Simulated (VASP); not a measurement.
Set up this calculation in VASP 6.6.1, as the native input.

| Quantity | Value |
| --- | --- |
| Task | single point |
| Functional | r2SCAN |
| Dispersion | D3(BJ) |
| Potentials or basis | VASP PAW PBE potentials, release 64 (C, O, H) |
| Cutoff | 580 eV |
| k mesh | 1 × 1 × 1 |
| Occupations | fermi-dirac, width 0.05 eV |
| Spin | no spin polarisation |
| Dipole correction | no |
| Further INCAR settings | LREAL = Auto; ALGO = Normal; EDIFF = 1e-06; NBANDS = 66 |

System: H4CO.

```
CELL_PARAMETERS angstrom
7.38032 0.00000 0.00000
0.00000 7.38032 0.00000
0.00000 0.00000 7.38032
ATOMIC_POSITIONS crystal
C 0.64391 0.84308 0.69058
C 0.95686 0.42227 0.47894
C 0.95797 0.70628 0.01683
C 0.49167 0.14300 0.20870
C 0.34839 0.30248 0.73276
C 0.39417 0.64200 0.25938
O 0.59538 0.66016 0.73750
O 0.02029 0.31856 0.32864
O 0.93946 0.56745 0.87915
O 0.36180 0.06692 0.08771
O 0.25918 0.35245 0.88663
O 0.49333 0.72552 0.11487
H 0.52625 0.90751 0.66007
H 0.69074 0.61267 0.82808
H 0.70875 0.91351 0.81347
H 0.73474 0.84071 0.57758
H 0.86987 0.52465 0.42860
H 0.09410 0.22147 0.38886
H 0.86988 0.34908 0.56869
H 0.06638 0.49137 0.53855
H 0.82603 0.76407 0.04059
H 0.05212 0.50721 0.86543
H 0.01620 0.66536 0.14062
H 0.07322 0.80644 0.99554
H 0.39470 0.21545 0.29783
H 0.43598 0.96008 0.02699
H 0.59797 0.02486 0.24229
H 0.55766 0.25376 0.13774
H 0.37859 0.39310 0.63084
H 0.28409 0.26973 0.97975
H 0.48846 0.24359 0.75915
H 0.26344 0.17511 0.69042
H 0.48299 0.59442 0.36977
H 0.52620 0.64982 0.99554
H 0.31542 0.75379 0.32603
H 0.30091 0.52746 0.22640
```

These files were run (other wordings do the same):

POSCAR

```
H4CO
1.0
    7.3803230000      0.0000000000      0.0000000000
    0.0000000000      7.3803230000      0.0000000000
    0.0000000000      0.0000000000      7.3803230000
C O H
6 6 24
Direct
    0.6439149072      0.8430796322      0.6905795315
    0.9568551404      0.4222714914      0.4789356780
    0.9579662028      0.7062834513      0.0168285318
    0.4916722479      0.1430018713      0.2087036028
    0.3483858362      0.3024799863      0.7327592573
    0.3941697403      0.6420044218      0.2593788917
    0.5953804461      0.6601608087      0.7375015972
    1.0202940982      0.3185632932      0.3286441528
    0.9394575278      0.5674548390     -0.1208483694
    0.3617998833      0.0669211903      0.0877061885
    0.2591756485      0.3524506990      0.8866278617
    0.4933252921      0.7255238016      0.1148730211
    0.5262506804      0.9075077066      0.6600659619
    0.6907421261      0.6126696623      0.8280802886
    0.7087494680      0.9135101540      0.8134738818
    0.7347374905      0.8407084622      0.5775763473
    0.8698670776      0.5246518343      0.4285991277
    1.0940984561      0.2214672718      0.3888583196
    0.8698806272      0.3490768629      0.5686878474
    1.0663760922      0.4913741580      0.5385536649
    0.8260343077      0.7640722500      0.0405944293
    1.0521219735      0.5072135732     -0.1345740559
    1.0162021364      0.6653638330      0.1406171519
    1.0732186112      0.8064416693     -0.0044577995
    0.3946981724      0.2154512750      0.2978324932
    0.4359836284     -0.0399169521      0.0269906886
    0.5979684087      0.0248634104      0.2422929186
    0.5576585198      0.2537558316      0.1377446488
    0.3785877664      0.3930993264      0.6308395988
    0.2840932572      0.2697307421      0.9797538671
    0.4884610064      0.2435936747      0.7591537660
    0.2634437544      0.1751142870      0.6904169370
    0.4829869912      0.5944184286      0.3697670143
    0.5261964822      0.6498225078     -0.0044577995
    0.3154197994      0.7537881472      0.3260290911
    0.3009082394      0.5274565896      0.2263993053
```

INCAR.step1

```
SYSTEM = H4CO
ALGO = Normal ; EDIFF = 1E-5
ENCUT = 580 ; GGA = PE
GGA_COMPAT = .FALSE. ; ISMEAR = -1
LASPH = .TRUE. ; LCHARG = .FALSE.
LREAL = Auto ; LWAVE = .TRUE.
NBANDS = 66 ; NELM = 120
PREC = Accurate ; SIGMA = 0.05
```

INCAR.step2

```
SYSTEM = H4CO
ALGO = Normal ; EDIFF = 1E-6
ENCUT = 580 ; GGA_COMPAT = .FALSE.
ISIF = 2 ; ISMEAR = -1
ISTART = 1 ; IVDW = 12
LASPH = .TRUE. ; LCHARG = .TRUE.
LELF = .TRUE. ; LMIXTAU = .TRUE.
LREAL = Auto ; LVHAR = .TRUE.
LWAVE = .FALSE. ; METAGGA = R2SCAN
NBANDS = 66 ; NELM = 120
PREC = Accurate ; SIGMA = 0.05
VDW_A1 = 0.49484001 ; VDW_A2 = 5.73083694
VDW_S6 = 1.0 ; VDW_S8 = 0.78981345
```

KPOINTS

```
k-points
0
G
  1 1 1
  0 0 0
```

Potentials or basis: VASP PAW PBE potentials, release 64 (C, O, H).

Launch:

```console
$ cat potpaw_PBE.64/C/POTCAR potpaw_PBE.64/O/POTCAR potpaw_PBE.64/H/POTCAR > POTCAR
$ cp INCAR.step1 INCAR
$ mpirun -np 1 vasp_gam > vasp.out
$ cp INCAR.step2 INCAR
$ mpirun -np 1 vasp_gam > vasp.out
```

Results of the run:

* Pressure: -0.9 GPa
* Largest force: 5.943 eV/Å
* Band gap on the k mesh: 5.27 eV
* Dispersion energy per atom: -0.017 eV

Caveat: the k points lie up to 0.85 Å⁻¹ apart; the PAW data sets were made with another functional, which shifts forces and pressure a little.

Wall time 7.9 min on 1 thread of Intel(R) Xeon(R) Processor (Emerald Rapids), on a shared host, peak memory 0.53 GiB.
